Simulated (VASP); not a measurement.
A run of VASP 6.6.1 is set up as follows.

Contents of INCAR:

```
SYSTEM = Te2Mo
PREC = Accurate
ENCUT = 400
EDIFF = 1E-6
ISMEAR = 0
SIGMA = 0.1
LREAL = .False.
LASPH = .True.
NELM = 120
ALGO = Normal
ISIF = 2
LWAVE = .False.
LCHARG = .False.
LDIPOL = .True.
IDIPOL = 3
DIPOL = 0.5 0.5 0.283
GGA = PE
IVDW = 12
NBANDS = 20
GGA_COMPAT = .False.
NELMDL = -8
```

Contents of KPOINTS:

```
regular mesh
0
Gamma
  9 9 1
  0 0 0
```

The input POSCAR:

```
Te2Mo
1.0
    3.4444289566      0.0000000000      0.0000000000
   -1.7222144783      2.9829629779      0.0000000000
    0.0000000000      0.0000000000     20.7553066880
Mo Te
1 2
Direct
    0.0000000000      0.0000000000      0.2831879785
    0.3333333333      0.6666666667      0.3736541601
    0.6666666667      0.3333333333      0.1927217969
```

Potentials or basis: VASP PAW PBE potentials, release 64 (Mo_sv, Te).

Command:

```console
$ cat potpaw_PBE.64/Mo_sv/POTCAR potpaw_PBE.64/Te/POTCAR > POTCAR
$ mpirun -np 1 vasp_std > vasp.out
```

(1) Predict the band gap on the k mesh.

(2) Predict the dispersion energy per atom.

(3) What does it give for the largest force?

Answers

(1) zero (bands 13 and 14 overlap by 0.15 eV).

(2) -0.410 eV.

(3) 0.016 eV/Å.

Caveat: spin-orbit coupling is left out, which moves the levels of the heavy elements.

Run time: the PBE+D3(BJ) single point behind this (3 atoms in its input) needed 74 s of wall time on one MPI rank of Intel Xeon 8481C. The host was shared with other jobs.
